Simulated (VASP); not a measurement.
The system is Sb.

```xyz
2
Lattice="2.1506 1.2416 3.7440 -2.1506 1.2416 3.7440 0.0000 -2.4833 3.7440" Properties=species:S:1:pos:R:3 pbc="T T T"
Sb    0.0000    0.0000    2.6242
Sb    0.0000    0.0000    8.6078
```

```yaml
Program: VASP 6.6.1
Task: relaxation of cell and atoms
Functional: LDA
Potentials_or_basis: VASP PAW LDA potentials, release 64 (Sb)
Cutoff: 600 eV
k_mesh: 9 × 9 × 9
Occupations: gaussian, width 0.1 eV
Spin: no spin polarisation
```

At the start: pressure -0.5 GPa; volume 29.99 Å³/atom.

Q: Where does the relaxation end?

A: Over 11 steps the energy falls by 3.6 meV/atom and the volume is 29.29 Å³/atom (-2.3 %); space group R-3m (No. 166, to 0.1 Å) before and after.

The path:
```tsv
step	energy change (eV)	largest force (eV/Å)	pressure (GPa)	volume (Å³)
1	0.0000	0.1191	-0.53	59.99
2	-0.0031	0.1413	0.14	59.13
3	-0.0034	0.1511	0.44	58.77
4	-0.0055	0.0926	0.29	58.69
5	-0.0071	0.0002	0.05	58.55
6	-0.0071	0.0079	0.03	58.54
7	-0.0071	0.0108	0.02	58.54
8	-0.0071	0.0086	0.00	58.56
9	-0.0071	0.0043	-0.03	58.60
10	-0.0071	0.0026	0.02	58.56
11	-0.0071	0.0002	0.00	58.58
```

Final structure:
```
Sb
1.0
     2.15038    1.24152    3.65682
    -2.15038    1.24152    3.65682
     0.00000   -2.48304    3.65682
Sb
2
Direct
  0.23617 0.23617 0.23617
  0.76383 0.76383 0.76383
```

The LDA cell relaxation behind this (2 atoms in its input) took 1.9 min (wall time) on one MPI rank of AMD EPYC 9R45 (Zen 5). The command was `mpirun -np 1 vasp_std > vasp.out`. The host was shared, so the time is rough.
